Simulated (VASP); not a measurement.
# MgAl4CrO8 (P1) in VASP: single point with PBEsol+U

Aim: the single point of MgAl4CrO8 with PBEsol+U.

Everything below comes from runs of VASP 6.6.1. Logs are shortened: lines on timing, memory, paths and dates and some standing lists are left out, and cuts for length are marked.

## (1) The cell of the first run

The typed cell holds 14 atoms: a = 5.714 Å, b = 5.714 Å, c = 5.714 Å, α = 60.00°, β = 60.00°, γ = 60.00°.

## (2) Single point, PBEsol+U

INCAR reads:

```
ALGO = Normal ; EDIFF = 1E-6
ENCUT = 600 ; GGA = PS
GGA_COMPAT = F ; ISIF = 2
ISMEAR = 0 ; LASPH = T
LCHARG = T ; LDAU = T
LDAUJ = 0 0 0 0 ; LDAUL = 2 -1 -1 -1
LDAUPRINT = 1 ; LDAUTYPE = 2
LDAUU = 3 0 0 0 ; LELF = T
LMAXMIX = 4 ; LREAL = F
LVHAR = T ; LWAVE = F
NBANDS = 50 ; NELM = 200
PREC = Accurate ; SIGMA = 0.05
```

KPOINTS reads:

```
k-points
0
Gamma
  4 4 4
```

POSCAR reads:

```
MgAl4CrO8
1.0
    0.0000000000      4.0403000000      4.0403000000
    4.0403000000      0.0000000000      4.0403000000
    4.0403000000      4.0403000000      0.0000000000
Cr Mg Al O
1 1 4 8
Direct
    0.0002043642      0.0027816890      0.9992598885
    0.2502517033      0.2526016239      0.2494810682
    0.6250043752      0.6275462858      0.6233457200
    0.1265187731      0.6265609486      0.6242984290
    0.6250518903      0.6274878263      0.1258092143
    0.6240542923      0.1289673080      0.6242835533
    0.3875594568      0.3900072225      0.3902238567
    0.4229257789      0.8543585534      0.8622037778
    0.3874640434      0.3900260422      0.8339394477
    0.8519502386      0.4253059329      0.8622393202
    0.8346763576      0.3934074634      0.3867560111
    0.8629993025      0.8654031246      0.8511687222
    0.3909269250      0.8371100117      0.3868386594
    0.8629403968      0.8653966565      0.4222211280
```

Potentials or basis: VASP PAW PBE potentials, release 64 (Cr_pv, Mg, Al, O).

Launch:

```
cat potpaw_PBE.64/Cr_pv/POTCAR potpaw_PBE.64/Mg/POTCAR potpaw_PBE.64/Al/POTCAR potpaw_PBE.64/O/POTCAR > POTCAR
mpirun -np 1 vasp_std > vasp.out
```

OUTCAR:

```text
EDIFF = 1E-6
   ENCUT = 600
   GGA = PS
   ISIF = 2
   ISMEAR = 0
   LASPH = T
   LREAL = F
   NELM = 200
   PREC = Accurate

 ion  position               nearest neighbor table
   1  0.000  0.003  0.999-  10 1.97  12 1.97   8 1.97  14 1.97
   2  0.250  0.253  0.249-   7 1.94  13 1.94   9 1.94  11 1.94   6 3.35   3 3.35   4 3.35   5 3.35
                             6 3.35   3 3.35   5 3.35   4 3.35   5 3.35   4 3.35   3 3.35   6 3.35
   3  0.625  0.628  0.623-   8 1.89  10 1.89  13 1.91  11 1.91   9 1.93  14 1.93   5 2.84   4 2.85
                             6 2.85   6 2.87   4 2.87   5 2.87   2 3.35   2 3.35   2 3.35
   4  0.127  0.627  0.624-  14 1.89  12 1.89   9 1.91   7 1.91  13 1.93  10 1.93   6 2.84   3 2.85
                             5 2.85   5 2.87   3 2.87   6 2.87   2 3.35   2 3.35   2 3.35
   5  0.625  0.627  0.126-   8 1.89  10 1.89  11 1.91  13 1.91   7 1.93  12 1.93   3 2.84   6 2.85
                             4 2.85   4 2.87   6 2.87   3 2.87   2 3.35   2 3.35   2 3.35
   6  0.624  0.129  0.624-  14 1.89  12 1.89   7 1.91   9 1.91  11 1.93   8 1.93   4 2.84   5 2.85
                             3 2.85   3 2.87   5 2.87   4 2.87   2 3.35   2 3.35   2 3.35
   7  0.388  0.390  0.390-   6 1.91   4 1.91   5 1.93   2 1.94
   8  0.423  0.854  0.862-   3 1.89   5 1.89   6 1.93   1 1.97
   9  0.387  0.390  0.834-   4 1.91   6 1.91   3 1.93   2 1.94
  10  0.852  0.425  0.862-   5 1.89   3 1.89   4 1.93   1 1.97
  11  0.835  0.393  0.387-   5 1.91   3 1.91   6 1.93   2 1.94
  12  0.863  0.865  0.851-   4 1.89   6 1.89   5 1.93   1 1.97
  13  0.391  0.837  0.387-   3 1.91   5 1.91   4 1.93   2 1.94
  14  0.863  0.865  0.422-   6 1.89   4 1.89   3 1.93   1 1.97

  LATTYP: Found a face centered cubic cell.
 ALAT       =     8.0806000000

  Lattice vectors:

 A1 = (   0.0000000000,   4.0403000000,   4.0403000000)
 A2 = (   4.0403000000,   0.0000000000,   4.0403000000)
 A3 = (   4.0403000000,   4.0403000000,   0.0000000000)

Analysis of symmetry for initial positions (statically):
=====================================================================
 Subroutine PRICEL returns:
 Original cell was already a primitive cell.

 Routine SETGRP: Setting up the symmetry group for a
 face centered cubic supercell.

 Subroutine GETGRP returns: Found  1 space group operations
 (whereof  1 operations were pure point group operations)
 out of a pool of 48 trial point group operations.

The static configuration has the point symmetry C_1 .

Analysis of symmetry for dynamics (positions and initial velocities):
=====================================================================
 Subroutine PRICEL returns:
 Original cell was already a primitive cell.

 Routine SETGRP: Setting up the symmetry group for a
 face centered cubic supercell.

 Subroutine GETGRP returns: Found  1 space group operations
 (whereof  1 operations were pure point group operations)
 out of a pool of 48 trial point group operations.

The dynamic configuration has the point symmetry C_1 .

 Subroutine INISYM returns: Found  1 space group operations
 (whereof  1 operations are pure point group operations),
 and found     1 'primitive' translations

----------------------------------------------------------------------------------------

                                     Primitive cell

  volume of cell :     131.9079

  direct lattice vectors                    reciprocal lattice vectors
     0.000000000  4.040300000  4.040300000    -0.123753187  0.123753187  0.123753187
     4.040300000  0.000000000  4.040300000     0.123753187 -0.123753187  0.123753187
     4.040300000  4.040300000  0.000000000     0.123753187  0.123753187 -0.123753187

  length of vectors
     5.713847056  5.713847056  5.713847056     0.214346807  0.214346807  0.214346807

  position of ions in fractional coordinates (direct lattice)
     0.000204364  0.002781689  0.999259888
     0.250251703  0.252601624  0.249481068
     0.625004375  0.627546286  0.623345720
     0.126518773  0.626560949  0.624298429
     0.625051890  0.627487826  0.125809214
     0.624054292  0.128967308  0.624283553
     0.387559457  0.390007223  0.390223857
     0.422925779  0.854358553  0.862203778
     0.387464043  0.390026042  0.833939448
     0.851950239  0.425305933  0.862239320
     0.834676358  0.393407463  0.386756011
     0.862999303  0.865403125  0.851168722
     0.390926925  0.837110012  0.386838659
     0.862940397  0.865396657  0.422221128

  ion indices of the primitive-cell ions
   primitive index   ion index
                 1           1
                 2           2
[... 73 lines left out ...]
   NGXF,Y,Z  is equivalent  to a cutoff of  27.93, 27.93, 27.93 a.u.
 SYSTEM =  unknown system
   PREC   = accura    normal or accurate (medium, high low for compatibility)
   ISTART =      0    job   : 0-new  1-cont  2-samecut
   ICHARG =      2    charge: 1-file 2-atom 10-const
   ISPIN  =      1    spin polarized calculation?
   LNONCOLLINEAR =      F non collinear calculations
   LSORBIT =      F    spin-orbit coupling
   LASPH  =      T    aspherical Exc in radial PAW
   ENCUT  =  600.0 eV  44.10 Ry    6.64 a.u.  11.41 11.41 11.41*2*pi/ulx,y,z
   NELM   =    200;   NELMIN=  2; NELMDL= -5     # of ELM steps
   EDIFF  = 0.1E-05   stopping-criterion for ELM
   LREAL  =      F    real-space projection
   EDIFFG = 0.1E-04   stopping-criterion for IOM
   NSW    =      0    number of steps for IOM
   IBRION =     -1    ionic relax: 0-MD 1-quasi-New 2-CG
   NFREE  =      0    steps in history (QN), initial steepest desc. (CG)
   ISIF   =      2    stress and relaxation
   ISYM   =      2    0-nonsym 1-usesym 2-fastsym
   POTIM  = 0.5000    time-step for ionic-motion
   TEBEG  =    0.0;   TEEND  =   0.0 temperature during run
   PSTRESS=    0.0 pullay stress
   NELECT =      74.0000    total number of electrons
   NUPDOWN=      -1.0000    fix difference up-down
   EMIN   =  10.00;   EMAX   =-10.00  energy-range for DOS
   EFERMI =   0.00;   METHOD = LEGACY
   ISMEAR =     0;   SIGMA  =   0.05  broadening in eV -4-tet -1-fermi 0-gaus
   EFERMI_NEDOS =   21; number of points for ismear=-14 and -15
   IALGO  =     38    algorithm
   IMIX   =      4    mixing-type and parameters
     AMIX     =   0.40;   BMIX     =  1.00
     AMIX_MAG =   1.60;   BMIX_MAG =  1.00
  volume/ion in A,a.u.               =       9.42        63.58
  Fermi-wavevector in a.u.,A,eV,Ry     =   1.350191  2.551491 24.803625  1.823015
  Thomas-Fermi vector in A             =   2.477716
   LORBIT       =      0    0 simple, 1 ext, 2 COOP (PROOUT), +10 PAW based schemes
 LDA+U is selected, type is set to LDAUTYPE =  2
   angular momentum for each species LDAUL =     2   -1   -1   -1
   U (eV)           for each species LDAUU =   3.0  0.0  0.0  0.0
   J (eV)           for each species LDAUJ =   0.0  0.0  0.0  0.0
   GGA     = PS    functional components
   LHFCALC =     F    Hartree Fock is set to
   AEXX    =    0.0000 exact exchange contribution
   IVDW    =     0    specifies the selected vdW correction
   LEPSILON=     F    determine dielectric tensor
   LRPA    =     F    only Hartree local field effects (RPA)
 non-spin polarized calculation
 Gauss-broadening in eV      SIGMA  =   0.05
  energy-cutoff  :      600.00
  volume of cell :      131.91
 maximum number of plane-waves:      4477
 NGX is ok and might be reduce to    48
   NGX = 23   NGY = 23   NGZ = 23

atom =   1  type =  1  l = 2

 onsite density matrix

spin component  1

  0.1192  0.0002 -0.0004  0.0000  0.0000
  0.0002  0.1120 -0.0001 -0.0001  0.0001
 -0.0004 -0.0001  0.9135 -0.0004  0.0000
  0.0000 -0.0001 -0.0004  0.1120 -0.0005
  0.0000  0.0001  0.0000 -0.0005  0.9147

spin component  2

  0.1192  0.0002 -0.0004  0.0000  0.0000
  0.0002  0.1120 -0.0001 -0.0001  0.0001
 -0.0004 -0.0001  0.9135 -0.0004  0.0000
  0.0000 -0.0001 -0.0004  0.1120 -0.0005
  0.0000  0.0001  0.0000 -0.0005  0.9147

 occupancies and eigenvectors

  o =  0.1119  v = -0.0184  0.7440  0.0004  0.6679  0.0003  0.0000  0.0000  0.0000  0.0000  0.0000      0.0000  0.0000  0.0000  0.0000  0.0000  0.0000  0.0000  0.0000  0.0000  0.0000
  o =  0.1119  v =  0.0000  0.0000  0.0000  0.0000  0.0000 -0.0184  0.7440  0.0004  0.6679  0.0003      0.0000  0.0000  0.0000  0.0000  0.0000  0.0000  0.0000  0.0000  0.0000  0.0000
  o =  0.1121  v = -0.0120  0.6678 -0.0003 -0.7443 -0.0005  0.0000  0.0000  0.0000  0.0000  0.0000      0.0000  0.0000  0.0000  0.0000  0.0000  0.0000  0.0000  0.0000  0.0000  0.0000
  o =  0.1121  v =  0.0000  0.0000  0.0000  0.0000  0.0000 -0.0120  0.6678 -0.0003 -0.7443 -0.0005      0.0000  0.0000  0.0000  0.0000  0.0000  0.0000  0.0000  0.0000  0.0000  0.0000
  o =  0.1192  v =  0.0000  0.0000  0.0000  0.0000  0.0000  0.9998  0.0217  0.0005  0.0034 -0.0000      0.0000  0.0000  0.0000  0.0000  0.0000  0.0000  0.0000  0.0000  0.0000  0.0000
  o =  0.1192  v =  0.9998  0.0217  0.0005  0.0034 -0.0000  0.0000  0.0000  0.0000  0.0000  0.0000      0.0000  0.0000  0.0000  0.0000  0.0000  0.0000  0.0000  0.0000  0.0000  0.0000
  o =  0.9135  v = -0.0005 -0.0001  1.0000 -0.0005 -0.0008  0.0000  0.0000  0.0000  0.0000  0.0000      0.0000  0.0000  0.0000  0.0000  0.0000  0.0000  0.0000  0.0000  0.0000  0.0000
  o =  0.9135  v =  0.0000  0.0000  0.0000  0.0000  0.0000 -0.0005 -0.0001  1.0000 -0.0005 -0.0008      0.0000  0.0000  0.0000  0.0000  0.0000  0.0000  0.0000  0.0000  0.0000  0.0000
  o =  0.9147  v =  0.0000  0.0000  0.0000  0.0000  0.0000  0.0000  0.0001  0.0008 -0.0006  1.0000      0.0000  0.0000  0.0000  0.0000  0.0000  0.0000  0.0000  0.0000  0.0000  0.0000
  o =  0.9147  v =  0.0000  0.0001  0.0008 -0.0006  1.0000  0.0000  0.0000  0.0000  0.0000  0.0000      0.0000  0.0000  0.0000  0.0000  0.0000  0.0000  0.0000  0.0000  0.0000  0.0000

 number of electron      73.9999997 magnetization

 Free energy of the ion-electron system (eV)
  ---------------------------------------------------
  ext. energy  EPLUGINS =         0.00000000
  ---------------------------------------------------
  free energy    TOTEN  =      -104.89404615 eV

  energy without entropy =     -104.89404615  energy(sigma->0) =     -104.89404615

 E-fermi :   8.6344     XC(G=0): -11.4971

 val. band max:        8.4007641798   @ k =   0.5000   0.5000   0.0000
 cond. band min:       9.8258747505   @ k =   0.0000   0.0000   0.0000
 fundamental gap:      1.4251105707
 Fermi energy:         8.6344192706

 k-point     1 :       0.0000    0.0000    0.0000
  band No.  band energies     occupation
      1     -33.8971      2.00000
      2     -33.8808      2.00000
      3     -33.8784      2.00000
      4     -13.9402      2.00000
      5     -12.4098      2.00000
      6     -11.8070      2.00000
[... 1237 lines left out ...]
     48      16.0964      0.00000
     49      16.4710      0.00000

 [... further k-points ...]

 [bands above 49 left out]

------------------------ aborting loop because EDIFF is reached ----------------------------------------

  FORCE on cell =-STRESS in cart. coord.  units (eV):
  Direction    XX          YY          ZZ          XY          YZ          ZX
  --------------------------------------------------------------------------------------
  -------------------------------------------------------------------------------------
  Total        4.4461082      4.4507579      1.6738584     -0.0063274      0.0020027      0.0137905
  in kB       54.0032344     54.0597103     20.3309864     -0.0768533      0.0243249      0.1675015
  external PRESSURE =      42.7979770 kB  Pullay stress =       0.0000000 kB

 VOLUME and BASIS-vectors are now :
 -----------------------------------------------------------------------------
  energy-cutoff  :      600.00
  volume of cell :      131.91
      direct lattice vectors                 reciprocal lattice vectors
     0.000000000  4.040300000  4.040300000    -0.123753187  0.123753187  0.123753187
     4.040300000  0.000000000  4.040300000     0.123753187 -0.123753187  0.123753187
     4.040300000  4.040300000  0.000000000     0.123753187  0.123753187 -0.123753187

 POSITION                                       TOTAL-FORCE (eV/Angst)
 -----------------------------------------------------------------------------------
      4.04855      4.03814      0.01206         0.003003      0.013787     -0.012236
      2.02856      2.01907      2.03168        -0.000263     -0.007057     -0.002115
      5.05398      5.04371      5.06068        -0.001009      0.008115      0.013550
      5.05385      3.03353      3.04267         0.006421     -0.004168     -0.015024
      3.04355      3.03370      5.06064        -0.005215     -0.004063      0.018153
      3.04336      5.04366      3.04243        -0.000918      0.010460     -0.009283
      3.15237      3.14248      3.14160        -0.038917     -0.039707     -0.049481
      6.93543      5.19231      5.16061         0.449347     -0.447908      0.108736
      4.94519      4.93484      3.14129         0.035454      0.043099     -0.045852
      5.20207      6.92584      5.16050        -0.442863      0.437987      0.113925
      3.15209      4.93495      4.96183        -0.034245      0.042022      0.047759
      6.93547      6.92575      6.98326         0.450127      0.443851     -0.113986
      4.94512      3.14241      4.96164         0.037308     -0.038287      0.050982
      5.20236      5.19244      6.98300        -0.458230     -0.458129     -0.105127
 -----------------------------------------------------------------------------------
    total drift:                                0.000460     -0.000224      0.000419

  FREE ENERGIE OF THE ION-ELECTRON SYSTEM (eV)
  ---------------------------------------------------
  free  energy   TOTEN  =      -104.8940461470 eV

  energy  without entropy=     -104.8940461470  energy(sigma->0) =     -104.89404615
```

Run time: 6.8 min. Hardware: 1 thread of Intel Xeon 8259CL, shared host; peak memory 0.49 GiB.

What came out:

```yaml
Free_energy: -104.8940 eV
Pressure: 4.3 GPa
Largest_force: 0.656 eV/Å
Band_gap_on_the_k_mesh: 1.43 eV (least direct gap 1.78 eV)
```

Forces on the atoms (eV/Å):
```
Cr   0.003  0.014 -0.012
Mg   0.000 -0.007 -0.002
Al  -0.001  0.008  0.014
Al   0.006 -0.004 -0.015
Al  -0.005 -0.004  0.018
Al  -0.001  0.010 -0.009
O   -0.039 -0.040 -0.049
O    0.449 -0.448  0.109
O    0.035  0.043 -0.046
O   -0.443  0.438  0.114
O   -0.034  0.042  0.048
O    0.450  0.444 -0.114
O    0.037 -0.038  0.051
O   -0.458 -0.458 -0.105
```

Levels at points of the mesh, in eV from the valence-band top:
```csv
k point,band 34,band 35,band 36,band 37,band 38,band 39,band 40,band 41
"(0.00, 0.00, 0.00)",-4.10,-4.05,-0.41,-0.35,1.43,1.98,1.98,2.11
"(0.50, 0.00, 0.00)",-4.14,-4.09,-0.22,-0.21,1.82,2.24,2.27,3.72
"(0.00, 0.50, 0.00)",-4.14,-4.09,-0.23,-0.21,1.82,2.24,2.27,3.72
"(0.00, 0.00, 0.50)",-4.14,-4.09,-0.22,-0.21,1.82,2.24,2.27,3.72
"(0.50, 0.50, 0.50)",-4.14,-4.09,-0.23,-0.21,1.82,2.24,2.27,3.72
"(0.50, 0.50, 0.00)",-4.19,-4.19,-0.31,0.00,1.98,2.20,2.20,4.42
"(0.00, 0.50, 0.50)",-4.15,-4.14,-0.34,0.00,1.97,2.15,2.26,4.34
"(0.50, 0.00, 0.50)",-4.15,-4.14,-0.34,0.00,1.97,2.15,2.26,4.34
```

Eigenvalues of the final occupation matrices:
```tsv
site	spin	trace	eigenvalues
site 1 d	1	2.17	0.11 0.11 0.12 0.91 0.91
site 1 d	2	2.17	0.11 0.11 0.12 0.91 0.91
```

Caveat: the cell stands under pressure; the PAW data sets were made with another functional, which shifts forces and pressure a little; the run has no spin polarisation. Spin polarisation is off, so any magnetic state and its effect on volume and gap are missing.
